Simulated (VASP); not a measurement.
# Fe: single point with b88 exchange, pbe correlation

Crystal: Fe.

```
Fe
1.0
     2.40126    0.00000    0.00000
    -1.20063    2.07955    0.00000
     0.00000    0.00000    3.79001
Fe
2
Direct
  0.66667 0.33333 0.75000
  0.33333 0.66667 0.25000
```

This isn't the form of Fe at room conditions, which is bcc.

```yaml
Program: VASP 6.6.1
Task: single point
Functional: b88 exchange, pbe correlation
Potentials_or_basis: VASP PAW PBE potentials, release 64 (Fe_sv)
Cutoff: 690 eV
k_mesh: 12 × 12 × 7
Occupations: fermi-dirac, width 0.05 eV
Spin: collinear spin, ferromagnetic start
Starting_moments: "[3.0, 3.0] μB"
Dipole_correction: no
Further_INCAR_settings: ALGO = Normal; EDIFF = 1e-06; NBANDS = 27
```

| Property | Result |
| --- | --- |
| Pressure | 23.0 GPa |
| Band gap on the k mesh | zero (filled and empty bands overlap) |
| Net moment | 0.00 μB per cell |
| Valence electrons inside the program's atomic spheres | Fe 13.88 |

Stress tensor (GPa, compression positive):
```
22.09  0.00  0.00
 0.00 22.09  0.00
 0.00  0.00 24.86
```

Levels at points of the mesh, in eV from the Fermi level:
Spin up:
| k point | band 12 | band 13 | band 14 | band 15 | band 16 | band 17 | band 18 | band 19 | band 20 | band 21 |
| --- | --- | --- | --- | --- | --- | --- | --- | --- | --- | --- |
| (0.00, 0.00, 0.00) | -1.88 | -1.71 | -1.35 | -1.35 | -0.98 | -0.98 | 0.51 | 0.78 | 0.78 | 9.55 |
| (0.50, 0.00, 0.00) | -2.28 | -2.22 | -1.71 | -1.20 | 0.90 | 1.15 | 1.20 | 2.92 | 5.23 | 11.92 |
Spin down:
```tsv
k point	band 14	band 15	band 16	band 17	band 18	band 19
(0.00, 0.00, 0.00)	-1.35	-1.35	-0.98	-0.98	0.51	0.78
(0.50, 0.00, 0.00)	-1.71	-1.20	0.90	1.15	1.20	2.92
```

Wall time 100 s on 1 thread of Intel(R) Xeon(R) Platinum 8259CL CPU @ 2.50GHz (Skylake/Cascade Lake), on a shared host, peak memory 0.21 GiB.

Caveat: the cell stands under pressure; the moments typed at the start vanished in this run; the PAW data sets were made with another functional, which shifts forces and pressure a little.
